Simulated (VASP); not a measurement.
A run of VASP 6.6.1 is set up as follows.

Contents of POSCAR:

```
TiO2
1.0
    4.5969450477      0.0000000000      0.0000000000
    0.0000000000      4.5969450477      0.0000000000
    0.0000000000      0.0000000000      2.9535430797
Ti O
2 4
Direct
    0.0000000000      0.0000000000      0.0000000000
    0.5000000000      0.5000000000      0.5000000000
    0.3046314516      0.3046314516      0.0000000000
    0.1953685484      0.8046314516      0.5000000000
    0.6953685484      0.6953685484      0.0000000000
    0.8046314516      0.1953685484      0.5000000000
```

Contents of INCAR.step1:

```
PREC = Accurate
ENCUT = 600
ISMEAR = 0
SIGMA = 0.01
LREAL = F
LASPH = T
NELM = 80
GGA = PE
ALGO = Normal
EDIFF = 1E-4
LWAVE = T
LCHARG = F
```

The input INCAR.step2:

```
PREC = Accurate
ENCUT = 600
EDIFF = 1E-6
ISMEAR = 0
SIGMA = 0.01
LREAL = F
LASPH = T
NELM = 80
ALGO = Normal
ISIF = 3
LWAVE = F
LCHARG = F
METAGGA = R2SCAN
LMIXTAU = T
IBRION = 2
NSW = 80
EDIFFG = -0.001
ISTART = 1
```

Contents of KPOINTS:

```
regular mesh
0
Gamma
  6 6 10
```

Potentials or basis: VASP PAW PBE potentials, release 64 (Ti_sv, O).

Launch:

```bash
$ cat potpaw_PBE.64/Ti_sv/POTCAR potpaw_PBE.64/O/POTCAR > POTCAR
$ cp INCAR.step1 INCAR
$ mpirun -np 1 vasp_std > vasp.out
$ cp INCAR.step2 INCAR
$ mpirun -np 1 vasp_std > vasp.out
```

**Question.** Predict the space group after relaxing (to 0.1 Å).

**Answer.** P4_2/mnm (No. 136).

**Question.** Predict the band gap on the k mesh.

**Answer.** 2.21 eV.

**Question.** Estimate the relaxed volume.

**Answer.** 10.44 Å³/atom.

Final structure:
```yaml
crystal:
  lattice:
    - [4.60008, 0.00000, 0.00000]
    - [0.00000, 4.60008, 0.00000]
    - [0.00000, 0.00000, 2.96023]
  atoms:
    - { symbol: Ti, position: [0.00000, 0.00000, 0.00000] }
    - { symbol: Ti, position: [0.50000, 0.50000, 0.50000] }
    - { symbol: O, position: [0.30454, 0.30454, 0.00000] }
    - { symbol: O, position: [0.19546, 0.80454, 0.50000] }
    - { symbol: O, position: [0.69546, 0.69546, 0.00000] }
    - { symbol: O, position: [0.80454, 0.19546, 0.50000] }
```

Caveat: the PAW data sets were made with another functional, which shifts forces and pressure a little. Zero-point motion and thermal expansion aren't in these numbers.

The r2SCAN cell relaxation behind this (6 atoms in its input) took 11 min of wall time on one MPI rank of Intel Xeon 6975P-C (Granite Rapids). The host was shared with other jobs.
